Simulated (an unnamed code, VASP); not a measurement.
## Two plane-wave programs on AlGaN2

The input INCAR:

```
PREC = Accurate ; ENCUT = 520
EDIFF = 1E-7 ; ISMEAR = -1
SIGMA = 0.02 ; LREAL = False
LASPH = True ; NELM = 100
ALGO = Normal ; ISIF = 2
LWAVE = False ; LCHARG = False
GGA = PE ; NBANDS = 21
```

File KPOINTS:

```
Automatic mesh
0
Gamma
  8 8 6
```

POSCAR

```
AlGaN2
1.0
    2.9225649673      0.0000000000      0.0000000000
    0.0000000000      2.9225649673      0.0000000000
    0.0000000000      0.0000000000      4.1372295462
Al N Ga
1 2 1
Direct
    0.0000000000      0.0000000000      0.0000000000
    0.0000000000      0.0000000000      0.5000000000
    0.5000000000      0.5000000000      0.0000000000
    0.5000000000      0.5000000000      0.5000000000
```

Input for the unnamed code:

```yaml
crystal:
  lattice:
    - [2.9225649673, 0.0, 0.0]
    - [0.0, 2.9225649673, 0.0]
    - [0.0, 0.0, 4.1372295462]
  atoms:
    - { symbol: Al, position: [0.0, 0.0, 0.0] }
    - { symbol: "N", position: [0.0, 0.0, 0.5] }
    - { symbol: Ga, position: [0.5, 0.5, 0.5] }
    - { symbol: "N", position: [0.5, 0.5, 0.0] }
kpoints:
  mp_grid: { grid: [8, 8, 6] }
  band_path:
    path:
      - [[0.0, 0.0, 0.0], [6.300423755024e-51, 0.5, -2.336656415761e-34], [0.5, 0.5, 2.232805019505e-34], [0.0, 0.0, 0.0], [5.622462860999e-51, -5.311064540876e-51, 0.5], [-7.989816029649e-51, 0.5, 0.5], [0.5, 0.5, 0.5], [5.622462860999e-51, -5.311064540876e-51, 0.5]]
      - [[6.300423755024e-51, 0.5, -2.336656415761e-34], [-7.989816029649e-51, 0.5, 0.5]]
      - [[0.5, 0.5, 2.232805019505e-34], [0.5, 0.5, 0.5]]
    npoints: 10
hamiltonian:
  xc: pbe
scf:
  occupations: { method: fermi_dirac, width: 0.02 }
  n_extra_bands: 5
output:
  forces: true
  stress: true
  eigenvalues: true
```

Alike in both runs: task single point; functional PBE; k mesh 8 × 8 × 6; occupations fermi-dirac, width 0.02 eV; no spin polarisation.

```csv
,VASP,unnamed code
version,VASP 6.6.1,unnamed code
potentials or method,"VASP PAW PBE potentials, release 64 (Al, N, Ga_d)","plane waves, PAW"
plane-wave cutoff (eV),520,420
valence electrons in the cell,26,26
```

The unnamed code gave:

- gap on the k mesh at the Fermi level (eV): 1.18
- pressure (GPa): 7.4

**Question.** What did VASP give for the same quantities?

**Answer.** gap on the k mesh at the Fermi level (eV): 1.17; pressure (GPa): 7.7.

How long it took:

|  | unnamed code | VASP |
| --- | --- | --- |
| wall time | 2.1 s | not given |
| run on | 2 threads | 1 core |
| processor | AMD EPYC 7R43 (Zen 3) | Intel Xeon 6975P-C (Granite Rapids) |
| launch command | `dft run input.yaml --threads 2 --pin off --max-ram 2211MiB --backend cpu --events-out ev --progress --plain --runs-dir out` | `mpirun -np 1 vasp_std > vasp.out` |

Each run was timed once on a host shared with other jobs, which can slow it. A time includes anything else that the run computed. The unnamed code was a development build. These times show the scale of the cost.
